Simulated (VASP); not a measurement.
# WS2 (v_r1.a) in VASP: single point with PBEsol+D3(BJ)

Aim: the single point of WS2 (v_r1.a) with PBEsol+D3(BJ).

Program: VASP 6.6.1. These are calculated values, not measurements. Logs are shortened: lines on timing, memory, paths and dates and some standing lists are left out, and cuts for length are marked.

### 1 The cell of the first run

The cell holds a slab with vacuum, 3 atoms: a = 3.152 Å, b = 3.152 Å, c = 24.540 Å, α = 90.00°, β = 90.00°, γ = 120.00°.

### 2 Single point, PBEsol+D3(BJ)

Input file INCAR:

```
SYSTEM = WS2
PREC = Accurate
ENCUT = 400
EDIFF = 1E-6
ISMEAR = 0
SIGMA = 0.04
LREAL = .FALSE.
LASPH = .TRUE.
NELM = 120
ALGO = Normal
ISIF = 2
LWAVE = .FALSE.
LCHARG = .TRUE.
LDIPOL = .TRUE.
IDIPOL = 3
DIPOL = 0.5 0.5 0.379
GGA = PS
IVDW = 12
LELF = .TRUE.
LVHAR = .TRUE.
LVACPOTAV = .TRUE.
NBANDS = 20
GGA_COMPAT = .FALSE.
NELMDL = -8
```

Input file KPOINTS:

```
Automatic mesh
0
G
  12 12 1
  0 0 0
```

Input file POSCAR:

```
WS2
1.0
    3.1524280129      0.0000000000      0.0000000000
   -1.5762140065      2.7300827428      0.0000000000
    0.0000000000      0.0000000000     24.5400000000
S W
2 1
Direct
    0.6666666667      0.3333333333      0.3157664659
    0.6666666667      0.3333333333      0.4429029555
    0.3333333333      0.6666666667      0.3793598282
```

Potentials or basis: VASP PAW PBE potentials, release 64 (S, W_sv).

Launch:

```bash
$ cat potpaw_PBE.64/S/POTCAR potpaw_PBE.64/W_sv/POTCAR > POTCAR
$ mpirun -np 1 vasp_std > vasp.out
```

OUTCAR:

```text
SYSTEM = WS2
   PREC = Accurate
   ENCUT = 400
   EDIFF = 1E-6
   ISMEAR = 0
   LREAL = .FALSE.
   LASPH = .TRUE.
   NELM = 120
   ISIF = 2
   GGA = PS
   IVDW = 12
   NELMDL = -8
 IVDW          = 12

 ion  position               nearest neighbor table
   1  0.667  0.333  0.316-   3 2.40   3 2.40   3 2.40
   2  0.667  0.333  0.443-   3 2.40   3 2.40   3 2.40
   3  0.333  0.667  0.379-   2 2.40   2 2.40   2 2.40   1 2.40   1 2.40   1 2.40

  LATTYP: Found a hexagonal cell.
 ALAT       =     3.1524280129
 C/A-ratio  =     7.7844759340

  Lattice vectors:

 A1 = (   3.1524280129,   0.0000000000,   0.0000000000)
 A2 = (  -1.5762140065,   2.7300827428,   0.0000000000)
 A3 = (   0.0000000000,   0.0000000000,  24.5400000000)

Analysis of symmetry for initial positions (statically):
=====================================================================
 Subroutine PRICEL returns:
 Original cell was already a primitive cell.

 Routine SETGRP: Setting up the symmetry group for a
 hexagonal supercell.

 Subroutine GETGRP returns: Found  6 space group operations
 (whereof  6 operations were pure point group operations)
 out of a pool of 24 trial point group operations.

The static configuration has the point symmetry C_3v.

Analysis of symmetry for dynamics (positions and initial velocities):
=====================================================================
 Subroutine PRICEL returns:
 Original cell was already a primitive cell.

 Routine SETGRP: Setting up the symmetry group for a
 hexagonal supercell.

 Subroutine GETGRP returns: Found  6 space group operations
 (whereof  6 operations were pure point group operations)
 out of a pool of 24 trial point group operations.

The dynamic configuration has the point symmetry C_3v.

 Subroutine INISYM returns: Found  6 space group operations
 (whereof  6 operations are pure point group operations),
 and found     1 'primitive' translations

----------------------------------------------------------------------------------------

                                     Primitive cell

  volume of cell :     211.2008

  direct lattice vectors                    reciprocal lattice vectors
     3.152428013  0.000000000  0.000000000     0.317215808  0.183144632  0.000000000
    -1.576214007  2.730082743  0.000000000     0.000000000  0.366289265  0.000000000
     0.000000000  0.000000000 24.540000000     0.000000000  0.000000000  0.040749796

  length of vectors
     3.152428013  3.152428013 24.540000000     0.366289265  0.366289265  0.040749796
[... 81 lines left out ...]
   IBRION =     -1    ionic relax: 0-MD 1-quasi-New 2-CG
   NFREE  =      0    steps in history (QN), initial steepest desc. (CG)
   ISIF   =      2    stress and relaxation
   ISYM   =      2    0-nonsym 1-usesym 2-fastsym
   POTIM  = 0.5000    time-step for ionic-motion
   TEBEG  =    0.0;   TEEND  =   0.0 temperature during run
   PSTRESS=    0.0 pullay stress
   NELECT =      26.0000    total number of electrons
   NUPDOWN=      -1.0000    fix difference up-down
   EMIN   =  10.00;   EMAX   =-10.00  energy-range for DOS
   EFERMI =   0.00;   METHOD = LEGACY
   ISMEAR =     0;   SIGMA  =   0.04  broadening in eV -4-tet -1-fermi 0-gaus
   EFERMI_NEDOS =   21; number of points for ismear=-14 and -15
   IALGO  =     38    algorithm
   IMIX   =      4    mixing-type and parameters
     AMIX     =   0.40;   BMIX     =  1.00
     AMIX_MAG =   1.60;   BMIX_MAG =  1.00
  volume/ion in A,a.u.               =      70.40       475.08
  Fermi-wavevector in a.u.,A,eV,Ry     =   0.814393  1.538980  9.023876  0.663236
  Thomas-Fermi vector in A             =   1.924292
   LORBIT       =      0    0 simple, 1 ext, 2 COOP (PROOUT), +10 PAW based schemes
   GGA     = PS    functional components
   LHFCALC =     F    Hartree Fock is set to
   AEXX    =    0.0000 exact exchange contribution
   IVDW    =    12    specifies the selected vdW correction
   LEPSILON=     F    determine dielectric tensor
   LRPA    =     F    only Hartree local field effects (RPA)
 non-spin polarized calculation
 Gauss-broadening in eV      SIGMA  =   0.04
  energy-cutoff  :      400.00
  volume of cell :      211.20
 maximum number of plane-waves:      3862
 NGX is ok and might be reduce to    24
   NGX = 11   NGY = 11   NGZ = 81

 dipolmoment           0.000000      0.000000     -0.000001 electrons x Angstroem

 number of electron      25.9999996 magnetization

 dipolmoment           0.000000      0.000000      0.000038 electrons x Angstroem

 Free energy of the ion-electron system (eV)
  ---------------------------------------------------
  ext. energy  EPLUGINS =         0.00000000
  ---------------------------------------------------
  free energy    TOTEN  =       -25.24677193 eV

  energy without entropy =      -25.24677193  energy(sigma->0) =      -25.24677193

 E-fermi :  -2.3987     XC(G=0):  -3.1902

 val. band max:       -2.5838164937   @ k =   0.3333   0.3333   0.0000
 cond. band min:      -0.6858187516   @ k =   0.3333   0.3333   0.0000
 fundamental gap:      1.8979977421
 Fermi energy:        -2.3987164604

 k-point     1 :       0.0000    0.0000    0.0000
  band No.  band energies     occupation
      1     -76.4870      2.00000
      2     -40.7615      2.00000
      3     -40.5759      2.00000
      4     -40.5759      2.00000
      5     -17.4679      2.00000
      6     -15.7529      2.00000
[... 426 lines left out ...]
     19       4.5937      0.00000
     20       6.7973      0.00000

------------------------ aborting loop because EDIFF is reached ----------------------------------------

 Edisp (eV)   -0.74415

 E8    (eV) :    -0.5015

  FORCE on cell =-STRESS in cart. coord.  units (eV):
  Direction    XX          YY          ZZ          XY          YZ          ZX
  --------------------------------------------------------------------------------------
  -------------------------------------------------------------------------------------
  Total      -0.82473    -0.82473     0.16556     0.00000     0.00000     0.00000
  in kB      -6.25645    -6.25645     1.25597     0.00000     0.00000     0.00000
  external pressure =       -3.75 kB  Pullay stress =        0.00 kB

 VOLUME and BASIS-vectors are now :
 -----------------------------------------------------------------------------
  energy-cutoff  :      400.00
  volume of cell :      211.20
      direct lattice vectors                 reciprocal lattice vectors
     3.152428013  0.000000000  0.000000000     0.317215808  0.183144632  0.000000000
    -1.576214007  2.730082743  0.000000000     0.000000000  0.366289265  0.000000000
     0.000000000  0.000000000 24.540000000     0.000000000  0.000000000  0.040749796

 POSITION                                       TOTAL-FORCE (eV/Angst)
 -----------------------------------------------------------------------------------
      1.57621      0.91003      7.74891        -0.000000      0.000000     -0.051918
      1.57621      0.91003     10.86884        -0.000000      0.000000      0.072762
     -0.00000      1.82006      9.30949         0.000000     -0.000000     -0.020845
 -----------------------------------------------------------------------------------
    total drift:                               -0.000000      0.000000     -0.000046

  FREE ENERGIE OF THE ION-ELECTRON SYSTEM (eV)
  ---------------------------------------------------
  free  energy   TOTEN  =       -25.9909247088 eV

  energy  without entropy=      -25.9909247088  energy(sigma->0) =      -25.99092471

 vacuum level on the upper side and lower side of the slab         3.140         3.139
```

OSZICAR:

```text
N       E                     dE             d eps       ncg     rms          rms(c)
DAV:   1     0.163001673052E+03    0.16300E+03   -0.12108E+04   912   0.835E+02
DAV:   2    -0.127383844325E+02   -0.17574E+03   -0.17168E+03  1028   0.221E+02
DAV:   3    -0.263330225530E+02   -0.13595E+02   -0.13524E+02  1036   0.620E+01
[... 17 lines left out ...]
DAV:  21    -0.252467508969E+02   -0.27508E-04   -0.15281E-06   840   0.520E-03    0.666E-03
DAV:  22    -0.252467612201E+02   -0.10323E-04   -0.25703E-07   748   0.220E-03    0.277E-03
DAV:  23    -0.252467697313E+02   -0.85113E-05   -0.33553E-07   724   0.192E-03    0.287E-03
DAV:  24    -0.252467713400E+02   -0.16086E-05   -0.43868E-08   668   0.940E-04    0.228E-03
DAV:  25    -0.252467719348E+02   -0.59486E-06   -0.16649E-08   532   0.609E-04
   1 F= -.25990925E+02 E0= -.25990925E+02  d E =-.157135E-12
```

Run time: 98 s. Hardware: 1 thread of Intel Xeon Platinum 8488C (Sapphire Rapids), shared host; peak memory 0.31 GiB.

Results:

| Property | Result |
| --- | --- |
| Free energy | -25.9909 eV |
| Largest force | 0.073 eV/Å |
| Band gap on the k mesh | 1.90 eV, direct |
| Dispersion energy per atom | -0.248 eV |

Forces in eV/Å, atoms in the order of the input:
```
S    0.000  0.000 -0.052
S    0.000  0.000  0.073
W    0.000  0.000 -0.021
```

Levels at points of the mesh, in eV from the valence-band top:
```tsv
k point	band 11	band 12	band 13	band 14	band 15	band 16
(0.00, 0.00, 0.00)	-1.60	-1.60	-0.08	2.98	2.98	3.18
(0.50, 0.00, 0.00)	-2.15	-1.21	-0.95	2.98	3.42	4.10
```

Caveat: the PAW data sets were made with another functional, which shifts forces and pressure a little; spin-orbit coupling is left out, which moves the levels of the heavy elements.
